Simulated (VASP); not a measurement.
Crystal: B2AsN.

```
N As B
1.0
     1.50996    0.87178    4.95124
    -1.50996    0.87178    4.95124
     0.00000   -1.74355    4.95124
N As B
1 1 2
Direct
  0.00403 0.00403 0.00403
  0.49937 0.49937 0.49937
  0.63716 0.63716 0.63716
  0.10944 0.10944 0.10944
```

Base run:

* Program: VASP 6.6.1
* Functional: r2SCAN
* Potentials or basis: VASP PAW PBE potentials, release 64 (N, As, B)
* Cutoff: 660 eV
* k mesh: 6 × 6 × 6, shifted
* Occupations: fermi-dirac, width 0.02 eV
* Spin: no spin polarisation

Its results: band gap on the k mesh 0.15 eV (least direct gap 0.23 eV); pressure 0.8 GPa; largest force 0.037 eV/Å.

**Question.** The run is repeated on the same cell with these changes: k mesh from 6 × 6 × 6, shifted to 2 × 2 × 2, through Γ. What comes out?

**Answer.** Band gap on the k mesh 0.11 eV (least direct gap 0.34 eV); pressure 9.2 GPa; largest force 0.401 eV/Å.

Caveats: some runs use coarse meshes; semilocal functionals underestimate gaps, and a narrow one can read as zero; the PAW data sets were made with another functional, which shifts forces and pressure a little; a shifted mesh leaves out Γ, where band edges can lie (at least some runs).

A k mesh can miss the band edges.

Of two timed runs behind this (r2SCAN single point; inputs of 4 atoms), the shorter needed 86 s of wall time and the longer 4.4 min, on one MPI rank of Intel Xeon (Emerald Rapids) or Intel Xeon 8481C. Launch command: `mpirun -np 1 vasp_std > vasp.out`. The hosts were shared, so the times are rough.
